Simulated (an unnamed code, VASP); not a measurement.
Two plane-wave programs on Te2Mo

```
Te Mo
1.0
     3.47034    0.00000    0.00000
     0.00000    6.33207    0.00000
     0.00000    0.00000   13.27357
Te Mo
8 4
Direct
  0.50000 0.71444 0.90033
  0.00000 0.28556 0.40033
  0.00000 0.63985 0.66259
  0.50000 0.36015 0.16259
  0.50000 0.14291 0.61403
  0.00000 0.85709 0.11403
  0.00000 0.20702 0.85239
  0.50000 0.79298 0.35239
  0.00000 0.46670 0.01473
  0.50000 0.53330 0.51473
  0.50000 0.10452 0.00014
  0.00000 0.89548 0.50014
```

Alike in both runs: functional PBE; dispersion D3(BJ); k mesh 10 × 6 × 4; occupations gaussian, width 0.1 eV; no spin polarisation.

The unnamed code relaxed the structure, and its values are those at the end. VASP's run is a single point on that final structure, the one shown.

|  | VASP | unnamed code |
| --- | --- | --- |
| version | VASP 6.6.1 | unnamed code |
| potentials or method | VASP PAW PBE potentials, release 64 (Te, Mo_sv) | scalar-relativistic, plane waves, PAW |
| plane-wave cutoff (eV) | 500 | 420 |
| valence electrons in the cell | 104 | 184 |

|  | VASP | unnamed code | unnamed code less VASP |
| --- | --- | --- | --- |
| gap on the k mesh at the Fermi level (eV) | none | none | - |
| pressure (GPa) | 0.0 | 0.0 | -0.01 |
| rms of the force components (eV/Å) | 0.007 | 0.001 | -0.0062 |

A gap of «none» marks a metal or a gap that the smearing closes. VASP's potentials hold 104 valence electrons a cell and the unnamed code's 184, so a difference there can come from the potentials and not from the codes.

Neither program's run includes spin-orbit coupling.

Run times:

|  | unnamed code | VASP |
| --- | --- | --- |
| wall time | 276 s | not given |
| run on | 8 threads | 1 core |
| processor | Intel Xeon Platinum 8259CL (Skylake/Cascade Lake) | Intel Xeon 6975P-C (Granite Rapids) |
| launch command | `dft run input.yaml --threads 8 --pin off --max-ram 22528MiB --backend cpu --events-out ev --progress --plain --runs-dir out` | `mpirun -np 1 vasp_std > vasp.out` |

Each time is that of a single run on a shared host, so it is rough. The unnamed code's time covers its whole relaxation, of 9 steps. The unnamed code was a development build. These times show the scale of the cost.
